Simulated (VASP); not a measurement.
Input of a VASP 6.6.1 run:

File INCAR:

```
  PREC = Accurate
  ENCUT = 500
  EDIFF = 1E-6
  ISMEAR = 0
  SIGMA = 0.1
  LREAL = False
  LASPH = True
  NELM = 120
  ALGO = Normal
  ISIF = 2
  LWAVE = False
  LCHARG = False
  GGA = PS
  NBANDS = 15
  GGA_COMPAT = False
```

File KPOINTS:

```
regular mesh
0
Gamma
  4 4 4
```

Contents of POSCAR:

```
CsCl
1.0
    0.0000000000      3.5554304476      3.5554304476
    3.5554304476      0.0000000000      3.5554304476
    3.5554304476      3.5554304476      0.0000000000
Cs Cl
1 1
Direct
    0.0000000000      0.0000000000      0.0000000000
    0.5000000000      0.5000000000      0.5000000000
```

Potentials or basis: VASP PAW PBE potentials, release 64 (Cs_sv, Cl).

Command:

```bash
$ cat potpaw_PBE.64/Cs_sv/POTCAR potpaw_PBE.64/Cl/POTCAR > POTCAR
$ mpirun -np 1 vasp_std > vasp.out
```

Task: What does it give for the pressure?

Result: -1.0 GPa.

Task: What does it give for the band gap on the k mesh?

Result: 4.67 eV, indirect (the least direct gap lies 3.4 meV higher).

Caveat: the PAW data sets were made with another functional, which shifts forces and pressure a little; spin-orbit coupling is left out, which moves the levels of the heavy elements. Expect the measured gap to be larger: semilocal functionals such as PBEsol lack the derivative discontinuity.

Time and hardware: the PBEsol single point behind this (2 atoms in its input) took 15 s on one MPI rank of Intel Xeon Platinum 8259CL (Skylake/Cascade Lake). The host was shared, so the time is rough.
